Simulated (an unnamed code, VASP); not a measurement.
## MoSe2: VASP beside the unnamed code

```
Mo Se
1.0
     3.31476    0.00000    0.00000
    -1.65738    2.87066    0.00000
     0.00000    0.00000   16.96113
Mo Se
2 4
Cartesian
  0.0000 1.9138 4.2403
  1.6574 0.9569 12.7208
  0.0000 1.9138 11.0509
  1.6574 0.9569 2.5703
  0.0000 1.9138 14.3908
  1.6574 0.9569 5.9103
```

Alike in both runs: task single point; functional LDA; k mesh 8 × 8 × 2; occupations tetrahedron; non-collinear spin, spin-orbit coupling.

|  | VASP | unnamed code |
| --- | --- | --- |
| version | VASP 6.6.1 | unnamed code |
| potentials or method | VASP PAW LDA potentials, release 64 (Mo_sv, Se) | plane waves, PAW |
| plane-wave cutoff (eV) | 500 | 420 |
| valence electrons in the cell | 52 | 92 |

VASP gave:

| Item | Value |
| --- | --- |
| pressure (GPa) | -4.4 |
| traceless stress, the component that is largest in VASP (GPa) | 0.43 |
| rms of the force components (eV/Å) | 0.262 |
| net moment per atom (μB) | 0.00 |

**Question.** Estimate the unnamed code's values.

**Answer.** Pressure (GPa): -4.8; traceless stress, the component that is largest in VASP (GPa): 0.36; rms of the force components (eV/Å): 0.294; net moment per atom (μB): 0.00.

LDA's correlation is that of Perdew and Zunger in VASP and of Perdew and Wang (1992) in the unnamed code. Atom by atom the forces differ by 0.033 eV/Å (rms over components). VASP's potentials hold 52 valence electrons a cell and the unnamed code's 92, so a difference there can come from the potentials and not from the codes. The unnamed code's warnings: band table not solved further, seeded moment not kept, stress scf threshold loose, tetrahedron derivatives may miss energy slope.

Time and hardware:

|  | VASP | unnamed code |
| --- | --- | --- |
| wall time | not given | 62 s |
| run on | 4 cores (one MPI rank each) | 4 threads |
| processor | Intel Xeon Platinum 8175M (Skylake/Cascade Lake) | Arm Neoverse V1 |
| launch command | `mpirun -np 4 vasp_ncl > vasp.out` | `dft run input.yaml --threads 4 --pin off --max-ram 7168MiB --backend cpu --events-out ev --progress --plain --runs-dir out` |

Each run was timed once on a shared host, so it is rough. A time includes anything else that the run computed. The unnamed code was a development build.
